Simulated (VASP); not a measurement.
# CuO (P4/mmm) in VASP: single point with RPBE

Aim: the single point of CuO with RPBE.

Program: VASP 6.6.1. These are calculated values, not measurements. Logs are shortened: lines on timing, memory, paths and dates and some standing lists are left out, and cuts for length are marked.

## 1. The cell of the first run

It takes space group P4/mmm (No. 123, tetragonal). The conventional cell has a = 4.161 Å, b = 4.161 Å, c = 3.888 Å, α = 90.00°, β = 90.00°, γ = 90.00°. Within 2.6 Å of Cu (site symmetry mmm) lie 4 O at 1.94 to 2.08 Å. Within 2.6 Å of Cu (site symmetry 4/mmm) lie 6 O at 1.94 to 2.08 Å. Within 2.6 Å of O (site symmetry 4/mmm) lie 6 Cu at 1.94 to 2.08 Å. O (site symmetry mmm) has 4 Cu at 1.94 to 2.08 Å within 2.6 Å.

## 2. Single point, RPBE

POSCAR

```
CuO
1.0
    4.1609370000      0.0000000000      0.0000000000
    0.0000000000      4.1609370000      0.0000000000
    0.0000000000      0.0000000000      3.8876430000
Cu O
3 3
Direct
    0.5000000000      0.0000000000      0.5000000000
    0.0000000000      0.5000000000      0.5000000000
    0.0000000000      0.0000000000      0.0000000000
    0.0000000000      0.0000000000      0.5000000000
    0.5000000000      0.0000000000      0.0000000000
    0.0000000000      0.5000000000      0.0000000000
```

INCAR.step1

```
SYSTEM = CuO
PREC     = Accurate       ! precision mode
ENCUT    = 610            ! plane-wave cutoff, eV
EDIFF    = 1E-6           ! SCF threshold, eV
ISMEAR   = -1             ! smearing method
SIGMA    = 0.05           ! smearing width, eV
LREAL    = .FALSE.        ! projectors in reciprocal space
LASPH    = .TRUE.         ! aspherical terms in the spheres
NELM     = 120            ! most SCF steps
ALGO     = Normal         ! electronic algorithm
ISIF     = 2              ! what is computed and relaxed
LWAVE    = .FALSE.        ! write WAVECAR
LCHARG   = .TRUE.         ! write CHGCAR
LMAXMIX  = 4              ! l up to which the mixer works
GGA      = RP             ! functional
NBANDS   = 46             ! bands
GGA_COMPAT= .FALSE.      
NEDOS    = 2001           ! points of the DOS
LORBIT   = 11             ! projections on sites
```

KPOINTS.step1

```
regular mesh
0
G
  7 7 7
  0 0 0
```

INCAR.step2

```
SYSTEM = CuO
PREC     = Accurate       ! precision mode
ENCUT    = 610            ! plane-wave cutoff, eV
EDIFF    = 1E-6           ! SCF threshold, eV
ISMEAR   = -5             ! smearing method
SIGMA    = 0.05           ! smearing width, eV
LREAL    = .FALSE.        ! projectors in reciprocal space
LASPH    = .TRUE.         ! aspherical terms in the spheres
NELM     = 120            ! most SCF steps
ALGO     = Normal         ! electronic algorithm
ISIF     = 2              ! what is computed and relaxed
LWAVE    = .FALSE.        ! write WAVECAR
LCHARG   = .FALSE.        ! write CHGCAR
LMAXMIX  = 4              ! l up to which the mixer works
GGA      = RP             ! functional
LORBIT   = 11             ! projections on sites
NBANDS   = 46             ! bands
NEDOS    = 2001           ! points of the DOS
ICHARG   = 11             ! starting density
GGA_COMPAT= .FALSE.
```

KPOINTS.step2

```
regular mesh
0
G
  11 11 11
  0 0 0
```

Potentials or basis: VASP PAW PBE potentials, release 64 (Cu_sv_GW, O).

Started as:

```bash
$ cat potpaw_PBE.64/Cu_sv_GW/POTCAR potpaw_PBE.64/O/POTCAR > POTCAR
$ cp INCAR.step1 INCAR
$ cp KPOINTS.step1 KPOINTS
$ mpirun -np 1 vasp_std > vasp.out
$ cp INCAR.step2 INCAR
$ cp KPOINTS.step2 KPOINTS
$ mpirun -np 1 vasp_std > vasp.out
```

OUTCAR:

```text
SYSTEM = CuO
   PREC = Accurate
   ENCUT = 610
   EDIFF = 1E-6
   ISMEAR = -5
   LREAL = .FALSE.
   LASPH = .TRUE.
   NELM = 120
   ISIF = 2
   GGA = RP
   LORBIT = 11
   ICHARG = 11

 ion  position               nearest neighbor table
   1  0.500  0.000  0.500-   5 1.94   5 1.94   4 2.08   4 2.08
   2  0.000  0.500  0.500-   6 1.94   6 1.94   4 2.08   4 2.08
   3  0.000  0.000  0.000-   4 1.94   4 1.94   6 2.08   5 2.08   6 2.08   5 2.08
   4  0.000  0.000  0.500-   3 1.94   3 1.94   1 2.08   2 2.08   2 2.08   1 2.08
   5  0.500  0.000  0.000-   1 1.94   1 1.94   3 2.08   3 2.08
   6  0.000  0.500  0.000-   2 1.94   2 1.94   3 2.08   3 2.08

  LATTYP: Found a simple tetragonal cell.
 ALAT       =     4.1609370000
 C/A-ratio  =     0.9343191209

  Lattice vectors:

 A1 = (   4.1609370000,   0.0000000000,   0.0000000000)
 A2 = (   0.0000000000,   4.1609370000,   0.0000000000)
 A3 = (   0.0000000000,   0.0000000000,   3.8876430000)

Analysis of symmetry for initial positions (statically):
=====================================================================
 Subroutine PRICEL returns:
 Original cell was already a primitive cell.

 Routine SETGRP: Setting up the symmetry group for a
 simple tetragonal supercell.

 Subroutine GETGRP returns: Found 16 space group operations
 (whereof 16 operations were pure point group operations)
 out of a pool of 16 trial point group operations.

The static configuration has the point symmetry D_4h.

Analysis of symmetry for dynamics (positions and initial velocities):
=====================================================================
 Subroutine PRICEL returns:
 Original cell was already a primitive cell.

 Routine SETGRP: Setting up the symmetry group for a
 simple tetragonal supercell.

 Subroutine GETGRP returns: Found 16 space group operations
 (whereof 16 operations were pure point group operations)
 out of a pool of 16 trial point group operations.

The dynamic configuration has the point symmetry D_4h.

 Subroutine INISYM returns: Found 16 space group operations
 (whereof 16 operations are pure point group operations),
 and found     1 'primitive' translations

----------------------------------------------------------------------------------------

                                     Primitive cell

  volume of cell :      67.3083

  direct lattice vectors                    reciprocal lattice vectors
     4.160937000  0.000000000  0.000000000     0.240330483  0.000000000  0.000000000
     0.000000000  4.160937000  0.000000000     0.000000000  0.240330483  0.000000000
     0.000000000  0.000000000  3.887643000     0.000000000  0.000000000  0.257225265

  length of vectors
     4.160937000  4.160937000  3.887643000     0.240330483  0.240330483  0.257225265

  position of ions in fractional coordinates (direct lattice)
     0.500000000  0.000000000  0.500000000
     0.000000000  0.500000000  0.500000000
     0.000000000  0.000000000  0.000000000
     0.000000000  0.000000000  0.500000000
     0.500000000  0.000000000  0.000000000
     0.000000000  0.500000000  0.000000000

  ion indices of the primitive-cell ions
   primitive index   ion index
                 1           1
                 2           2
                 3           3
                 4           4
                 5           5
                 6           6

----------------------------------------------------------------------------------------

 KPOINTS: regular mesh

Automatic generation of k-mesh.
 Grid dimensions read from file:
 generate k-points for:   11   11   11

 Generating k-lattice:

  Cartesian coordinates                     Fractional coordinates (reciprocal lattice)
     0.021848226  0.000000000  0.000000000     0.090909091  0.000000000  0.000000000
     0.000000000  0.021848226  0.000000000     0.000000000  0.090909091  0.000000000
     0.000000000  0.000000000  0.023384115     0.000000000  0.000000000  0.090909091

  Length of vectors
     0.021848226  0.021848226  0.023384115

  Shift w.r.t. Gamma in fractional coordinates (k-lattice)
     0.000000000  0.000000000  0.000000000

 TETIRR: Found   1974 inequivalent tetrahedra from     7986

 Subroutine IBZKPT returns following result:
 ===========================================

 Found    126 irreducible k-points:

 Following reciprocal coordinates:
            Coordinates               Weight
  0.000000  0.000000  0.000000      1.000000
  0.090909  0.000000  0.000000      4.000000
  0.181818  0.000000  0.000000      4.000000
  0.272727  0.000000  0.000000      4.000000
  0.363636  0.000000  0.000000      4.000000
  0.454545  0.000000  0.000000      4.000000
[... 16 lines left out ...]
  0.090909  0.000000  0.090909      8.000000
  0.181818  0.000000  0.090909      8.000000
 [... further k-points ...]
   k-points           NKPTS =    126   k-points in BZ     NKDIM =    126   number of bands    NBANDS=     46
   number of dos      NEDOS =   2001   number of ions     NIONS =      6
   total plane-waves  NPLWV =  41472
   dimension x,y,z NGX =    36 NGY =   36 NGZ =   32
   dimension x,y,z NGXF=    72 NGYF=   72 NGZF=   64
   ions per type =               3   3
   NGX,Y,Z   is equivalent  to a cutoff of  14.38, 14.38, 13.68 a.u.
   NGXF,Y,Z  is equivalent  to a cutoff of  28.77, 28.77, 27.37 a.u.
 SYSTEM =  CuO
   PREC   = accura    normal or accurate (medium, high low for compatibility)
   ISTART =      0    job   : 0-new  1-cont  2-samecut
   ICHARG =     11    charge: 1-file 2-atom 10-const
   ISPIN  =      1    spin polarized calculation?
   LNONCOLLINEAR =      F non collinear calculations
   LSORBIT =      F    spin-orbit coupling
   LASPH  =      T    aspherical Exc in radial PAW
   ENCUT  =  610.0 eV  44.83 Ry    6.70 a.u.   8.38  8.38  7.83*2*pi/ulx,y,z
   NELM   =    120;   NELMIN=  2; NELMDL=  0     # of ELM steps
   EDIFF  = 0.1E-05   stopping-criterion for ELM
   LREAL  =      F    real-space projection
   EDIFFG = 0.1E-04   stopping-criterion for IOM
   NSW    =      0    number of steps for IOM
   IBRION =     -1    ionic relax: 0-MD 1-quasi-New 2-CG
   NFREE  =      0    steps in history (QN), initial steepest desc. (CG)
   ISIF   =      2    stress and relaxation
   ISYM   =      2    0-nonsym 1-usesym 2-fastsym
   POTIM  = 0.5000    time-step for ionic-motion
   TEBEG  =    0.0;   TEEND  =   0.0 temperature during run
   PSTRESS=    0.0 pullay stress
   NELECT =      75.0000    total number of electrons
   NUPDOWN=      -1.0000    fix difference up-down
   EMIN   =  10.00;   EMAX   =-10.00  energy-range for DOS
   EFERMI =   0.00;   METHOD = LEGACY
   ISMEAR =    -5;   SIGMA  =   0.05  broadening in eV -4-tet -1-fermi 0-gaus
   EFERMI_NEDOS =   21; number of points for ismear=-14 and -15
   IALGO  =     38    algorithm
   IMIX   =      4    mixing-type and parameters
     AMIX     =   0.40;   BMIX     =  1.00
     AMIX_MAG =   1.60;   BMIX_MAG =  1.00
  volume/ion in A,a.u.               =      11.22        75.70
  Fermi-wavevector in a.u.,A,eV,Ry     =   1.697223  3.207287 39.192501  2.880568
  Thomas-Fermi vector in A             =   2.777944
   LORBIT       =     11    0 simple, 1 ext, 2 COOP (PROOUT), +10 PAW based schemes
   GGA     = RP    functional components
   LHFCALC =     F    Hartree Fock is set to
   AEXX    =    0.0000 exact exchange contribution
   IVDW    =     0    specifies the selected vdW correction
   LEPSILON=     F    determine dielectric tensor
   LRPA    =     F    only Hartree local field effects (RPA)
 non-spin polarized calculation
 Fermi weights with tetrahedron method with Bloechl corrections
  energy-cutoff  :      610.00
  volume of cell :       67.31
 maximum number of plane-waves:      2324
 NGX is ok and might be reduce to    36

 number of electron      75.0000053 magnetization

 Free energy of the ion-electron system (eV)
  ---------------------------------------------------
  ext. energy  EPLUGINS =         0.00000000
  ---------------------------------------------------
  free energy    TOTEN  =       -25.52709624 eV

  energy without entropy =      -25.52709624  energy(sigma->0) =      -25.52709624

 E-fermi :   4.3391     XC(G=0): -11.2433

 val. band max:        4.4096002114   @ k =   0.2727   0.2727   0.2727
 cond. band min:       4.3323978979   @ k =   0.3636   0.3636   0.1818
 fundamental gap:     -0.0772023135
 Fermi energy:         4.3390550003

 k-point     1 :       0.0000    0.0000    0.0000
  band No.  band energies     occupation
      1    -108.4345      2.00000
      2    -107.9241      2.00000
      3    -107.9235      2.00000
      4     -65.8160      2.00000
      5     -65.7173      2.00000
      6     -65.7173      2.00000
[... 38 lines left out ...]
     45      15.6732      0.00000
     46      17.2815      0.00000

 k-point     2 :       0.0909    0.0000    0.0000
  band No.  band energies     occupation
      1    -108.4344      2.00000
      2    -107.9242      2.00000
      3    -107.9234      2.00000
      4     -65.8161      2.00000
      5     -65.7172      2.00000
      6     -65.7172      2.00000
[... 38 lines left out ...]
     45      15.9267      0.00000
     46      16.5388      0.00000

 k-point     3 :       0.1818    0.0000    0.0000
  band No.  band energies     occupation
      1    -108.4344      2.00000
      2    -107.9240      2.00000
      3    -107.9235      2.00000
      4     -65.8159      2.00000
      5     -65.7173      2.00000
      6     -65.7171      2.00000
[... 1018 lines left out ...]
     45      15.3454      0.00000
     46      17.0045      0.00000

 k-point    24 :       0.1818    0.0000    0.0909
  band No.  band energies     occupation
      1    -108.4344      2.00000
      2    -107.9239      2.00000
      3    -107.9235      2.00000
      4     -65.8160      2.00000
      5     -65.7173      2.00000
      6     -65.7171      2.00000
[... 38 lines left out ...]
     45      15.5851      0.00000
     46      17.2559      0.00000

 [... further k-points ...]

------------------------ aborting loop because EDIFF is reached ----------------------------------------

  FORCE on cell =-STRESS in cart. coord.  units (eV):
  Direction    XX          YY          ZZ          XY          YZ          ZX
  --------------------------------------------------------------------------------------
  -------------------------------------------------------------------------------------
  Total       -1.2476744     -1.2476744     -0.8187688      0.0000000     -0.0000000      0.0000000
  in kB      -29.6990937    -29.6990937    -19.4896136      0.0000000     -0.0000000      0.0000000
  external PRESSURE =     -26.2959337 kB  Pullay stress =       0.0000000 kB

 VOLUME and BASIS-vectors are now :
 -----------------------------------------------------------------------------
  energy-cutoff  :      610.00
  volume of cell :       67.31
      direct lattice vectors                 reciprocal lattice vectors
     4.160937000  0.000000000  0.000000000     0.240330483  0.000000000  0.000000000
     0.000000000  4.160937000  0.000000000     0.000000000  0.240330483  0.000000000
     0.000000000  0.000000000  3.887643000     0.000000000  0.000000000  0.257225265

 POSITION                                       TOTAL-FORCE (eV/Angst)
 -----------------------------------------------------------------------------------
      2.08047      0.00000      1.94382         0.000000      0.000000      0.000000
      0.00000      2.08047      1.94382         0.000000      0.000000      0.000000
      0.00000      0.00000      0.00000         0.000000      0.000000      0.000000
      0.00000      0.00000      1.94382         0.000000      0.000000      0.000000
      2.08047      0.00000      0.00000         0.000000      0.000000      0.000000
      0.00000      2.08047      0.00000         0.000000      0.000000      0.000000
 -----------------------------------------------------------------------------------
    total drift:                                0.000000      0.000000      0.000000

  FREE ENERGIE OF THE ION-ELECTRON SYSTEM (eV)
  ---------------------------------------------------
  free  energy   TOTEN  =       -25.5270962372 eV

  energy  without entropy=      -25.5270962372  energy(sigma->0) =      -25.52709624

 total charge

# of ion       s       p       d       f       tot
--------------------------------------------------
    1        2.223   6.333   8.907   0.010  17.474
    2        2.223   6.333   8.907   0.010  17.474
    3        2.222   6.411   8.846   0.015  17.495
    4        1.586   3.403   0.000   0.000   4.989
    5        1.570   3.376   0.000   0.000   4.946
    6        1.570   3.376   0.000   0.000   4.946
--------------------------------------------------
tot         11.395  29.233  26.661   0.035  67.324
```

Wall time 20 min (1 thread of Intel Xeon Platinum 8259CL at 2.50GHz (Skylake/Cascade Lake), shared host); peak memory 0.5 GiB.

What came out:

- Valence electrons inside the program's atomic spheres: Cu 17.47, 17.50 (each value once); O 4.99, 4.95 (each value once)

Caveat: the PAW data sets were made with another functional, which shifts forces and pressure a little; an odd number of electrons without spin polarisation forces a metal; a magnetic or distorted state may lie lower; semilocal functionals often make such compounds metallic where correlation or magnetic order opens a gap, which also shifts bond lengths.
